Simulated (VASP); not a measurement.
# GdN (Fm-3m) in VASP: vibrations by perturbation theory with PBE

Aim: the vibrations by perturbation theory of GdN with PBE.

All numbers are computed with VASP 6.6.1; they aren't measurements. Logs are shortened: lines on timing, memory, paths and dates and some standing lists are left out, and cuts for length are marked.

### Step 1. The cell of the first run

It takes space group Fm-3m (No. 225, cubic). The conventional cell has a = 4.980 Å, b = 4.980 Å, c = 4.980 Å, α = 90.00°, β = 90.00°, γ = 90.00°. Gd (site symmetry m-3m) has 6 N at 2.49 Å within 3.3 Å. Within 3.3 Å of N (site symmetry m-3m) lie 6 Gd at 2.49 Å.

### Step 2. Vibrations by perturbation theory, PBE, collinear spin, ferromagnetic start

INCAR

```
SYSTEM = GdN
ALGO = Normal
EDIFF = 1E-8
ENCUT = 600
GGA = PE
GGA_COMPAT = .False.
IBRION = 8
ISIF = 2
ISMEAR = -1
ISPIN = 2
LASPH = .True.
LCHARG = .False.
LMAXMIX = 6
LORBIT = 11
LREAL = .False.
LWAVE = .False.
MAGMOM = 7 0
NELM = 200
NSW = 1
PREC = Accurate
SIGMA = 0.05
```

KPOINTS

```
k-points
0
Gamma
  4 4 4
  0 0 0
```

POSCAR

```
GdN
1.0
    0.0000000000      2.4900000000      2.4900000000
    2.4900000000      0.0000000000      2.4900000000
    2.4900000000      2.4900000000      0.0000000000
Gd N
1 1
Direct
    0.0000000000      0.0000000000      0.0000000000
    0.5000000000      0.5000000000      0.5000000000
```

Potentials or basis: VASP PAW PBE potentials, release 64 (Gd, N).

Launch:

```
$ cat potpaw_PBE.64/Gd/POTCAR potpaw_PBE.64/N/POTCAR > POTCAR
$ mpirun -np 1 vasp_std > vasp.out
```

OUTCAR:

```text
SYSTEM = GdN
   EDIFF = 1E-8
   ENCUT = 600
   GGA = PE
   IBRION = 8
   ISIF = 2
   ISMEAR = -1
   ISPIN = 2
   LASPH = .True.
   LORBIT = 11
   LREAL = .False.
   NELM = 200
   NSW = 1
   PREC = Accurate

 ion  position               nearest neighbor table
   1  0.000  0.000  0.000-   2 2.49   2 2.49   2 2.49   2 2.49   2 2.49   2 2.49
   2  0.500  0.500  0.500-   1 2.49   1 2.49   1 2.49   1 2.49   1 2.49   1 2.49

  LATTYP: Found a face centered cubic cell.
 ALAT       =     4.9800000000

  Lattice vectors:

 A1 = (   0.0000000000,   2.4900000000,   2.4900000000)
 A2 = (   2.4900000000,   0.0000000000,   2.4900000000)
 A3 = (   2.4900000000,   2.4900000000,   0.0000000000)

Analysis of symmetry for initial positions (statically):
=====================================================================
 Subroutine PRICEL returns:
 Original cell was already a primitive cell.

 Routine SETGRP: Setting up the symmetry group for a
 face centered cubic supercell.

 Subroutine GETGRP returns: Found 48 space group operations
 (whereof 48 operations were pure point group operations)
 out of a pool of 48 trial point group operations.

The static configuration has the point symmetry O_h .

Analysis of symmetry for dynamics (positions and initial velocities):
=====================================================================
 Subroutine PRICEL returns:
 Original cell was already a primitive cell.

 Routine SETGRP: Setting up the symmetry group for a
 face centered cubic supercell.

 Subroutine GETGRP returns: Found 48 space group operations
 (whereof 48 operations were pure point group operations)
 out of a pool of 48 trial point group operations.

The dynamic configuration has the point symmetry O_h .

Analysis of structural, dynamic, and magnetic symmetry:
=====================================================================
 Subroutine PRICEL returns:
 Original cell was already a primitive cell.
[... 525 lines left out ...]
      0.00000      0.00000      0.00000        -0.000000      0.000000     -0.000000
      2.49000      2.49000      2.49000         0.000000     -0.000000      0.000000
 -----------------------------------------------------------------------------------
    total drift:                                0.000000      0.000000      0.000000

  FREE ENERGIE OF THE ION-ELECTRON SYSTEM (eV)
  ---------------------------------------------------
  free  energy   TOTEN  =       -23.1869069824 eV

  energy  without entropy=      -23.1862104134  energy(sigma->0) =      -23.18655870

[... ionic steps 2 to 3 ...]

--------------------------------------- Ionic step        4  -------------------------------------------

------------------------ aborting loop because EDIFF is reached ----------------------------------------

[... ionic steps 5 to 6 ...]

--------------------------------------- Ionic step        7  -------------------------------------------

 Free energy of the ion-electron system (eV)
  ---------------------------------------------------
  ---------------------------------------------------
  free energy    TOTEN  =        -0.23415457 eV

  energy without entropy =       -0.23415457

------------------------ aborting loop because EDIFF is reached ----------------------------------------

 INTERNAL STRAIN TENSOR  FOR ION    2  DIRECTION 1   (eV/Angst):
 -----------------------------------------------------------------------------
    -0.02115  0.00000  0.00000
    -0.00000 -0.00118  0.00000
     0.00000  0.00000 -0.00118

 INTERNAL STRAIN TENSOR FOR ION    2 for displacements in x,y,z  (eV/Angst):
          X           Y           Z          XY          YZ          ZX
  --------------------------------------------------------------------------------
  x     0.00000     0.00000     0.00000     0.00000     0.00000     0.00000
  y     0.00000     0.00000     0.00000     0.00000     0.00000     0.00000
  z     0.00000     0.00000     0.00000     0.00000     0.00000     0.00000

 SECOND DERIVATIVES (NOT SYMMETRIZED)
 ------------------------------------
               1X          1Y          1Z          2X          2Y          2Z
  1X    -2.075821    0.000000    0.000000    2.075821    0.000000    0.000000
  1Y     0.000000   -2.075821    0.000000    0.000000    2.075821    0.000000
  1Z     0.000000    0.000000   -2.075821    0.000000    0.000000    2.075821
  2X     0.662491    0.000000    0.000000   -0.662491    0.000000    0.000000
  2Y     0.000000    0.662491    0.000000    0.000000   -0.662491    0.000000
  2Z     0.000000    0.000000    0.662491    0.000000    0.000000   -0.662491

 Eigenvectors and eigenvalues of the dynamical matrix
 ----------------------------------------------------

   1 f  =    3.956769 THz    24.861111 2PiTHz  131.983596 cm-1    16.363873 meV
             X         Y         Z           dx          dy          dz
      0.000000  0.000000  0.000000    -0.497651    0.000000    0.000000
      2.490000  2.490000  2.490000     0.867377    0.000000    0.000000
[... 21 lines left out ...]
   6 f/i=    0.930250 THz     5.844932 2PiTHz   31.029797 cm-1     3.847203 meV
             X         Y         Z           dx          dy          dz
      0.000000  0.000000  0.000000     0.000000    0.000000    0.867377
      2.490000  2.490000  2.490000     0.000000    0.000000    0.497651

--------------------------------------------------------------------------------------------------------

 ELASTIC MODULI CONTR FROM IONIC RELAXATION (kBar)
 Direction    XX          YY          ZZ          XY          YZ          ZX
 --------------------------------------------------------------------------------
 XX           0.0000      0.0000      0.0000      0.0000      0.0000      0.0000
 YY           0.0000      0.0000      0.0000      0.0000      0.0000      0.0000
 ZZ           0.0000      0.0000      0.0000      0.0000      0.0000      0.0000
 XY           0.0000      0.0000      0.0000      0.0000      0.0000      0.0000
 YZ           0.0000      0.0000      0.0000      0.0000      0.0000      0.0000
 ZX           0.0000      0.0000      0.0000      0.0000      0.0000      0.0000
 --------------------------------------------------------------------------------

 total charge

# of ion       s       p       d       f       tot
--------------------------------------------------
    1        2.034   5.664   0.532   7.001  15.231
    2        1.246   2.380   0.000   0.000   3.626
--------------------------------------------------
tot          3.279   8.044   0.532   7.001  18.857

 magnetization (x)

# of ion       s       p       d       f       tot
--------------------------------------------------
    1       -0.006  -0.080   0.086   6.801   6.802
    2       -0.008  -0.082   0.000   0.000  -0.089
--------------------------------------------------
tot         -0.013  -0.161   0.086   6.801   6.713
```

It took 5.4 min on 1 thread of Intel Xeon 8481C, shared host; peak memory 0.24 GiB.

Results:

```
Net moment                                            : 7.00 μB per cell
Site moments                                          : Gd +6.80; N -0.09 μB
Valence electrons inside the program's atomic spheres : Gd 15.23; N 3.63
Highest phonon frequency at Γ                         : 132 cm⁻¹
Most unstable mode                                    : 31i cm⁻¹
```

Phonon frequencies in cm⁻¹ (negative: imaginary):
```
              q point              frequencies
(0.000, 0.000, 0.000)  -31 -31 -31 132 132 132
```

Caveat: the k points lie up to 0.55 Å⁻¹ apart; some modes are imaginary; spin-orbit coupling is left out, which moves the levels of the heavy elements; a cell with one magnetic atom can't hold antiferromagnetic order, which such compounds often take; semilocal functionals describe open f shells poorly, which spoils levels, moments and volumes.
